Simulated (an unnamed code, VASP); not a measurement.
# SiGe2 in VASP and in the unnamed code

```
Si Ge
1.0
     1.49764   -7.78198    0.00000
     1.49764    7.78198    0.00000
     0.00000    0.00000    4.61317
Si Ge
2 4
Direct
  0.05556 0.94444 0.75000
  0.94444 0.05556 0.25000
  0.38889 0.61111 0.75000
  0.72222 0.27778 0.75000
  0.61111 0.38889 0.25000
  0.27778 0.72222 0.25000
```

Alike in both runs: task single point; functional PBE; k mesh 6 × 6 × 4; occupations gaussian, width 0.1 eV; no spin polarisation.

|  | VASP | unnamed code |
| --- | --- | --- |
| version | VASP 6.6.1 | unnamed code |
| potentials or method | VASP PAW PBE potentials, release 64 (Si, Ge_d) | scalar-relativistic, plane waves, PAW |
| plane-wave cutoff (eV) | 520 | 420 |
| valence electrons in the cell | 64 | 64 |

```csv
,VASP,unnamed code,unnamed code less VASP
gap on the k mesh at the Fermi level (eV),none,none,-
pressure (GPa),0.0,0.0,+0.03
"traceless stress, the component that is largest in VASP (GPa)",3.75,3.74,-0.009
rms of the force components (eV/Å),0.217,0.216,-0.0011
```

Atom by atom the forces differ by 0.001 eV/Å (rms over components). A gap of «none» marks a metal or a gap that the smearing closes.

Run times:

|  | VASP | unnamed code |
| --- | --- | --- |
| wall time | not given | 8.7 s |
| run on | 1 core | 1 thread |
| processor | Intel Xeon 6975P-C (Granite Rapids) | Arm Neoverse V1 |
| launch command | `mpirun -np 1 vasp_std > vasp.out` | `dft run input.yaml --threads 1 --pin off --max-ram 2560MiB --backend cpu --events-out ev --progress --plain --runs-dir out` |

Each time is that of a single run on a host shared with other jobs, which can slow it. A run may also have computed things that aren't shown. The unnamed code was a development build.
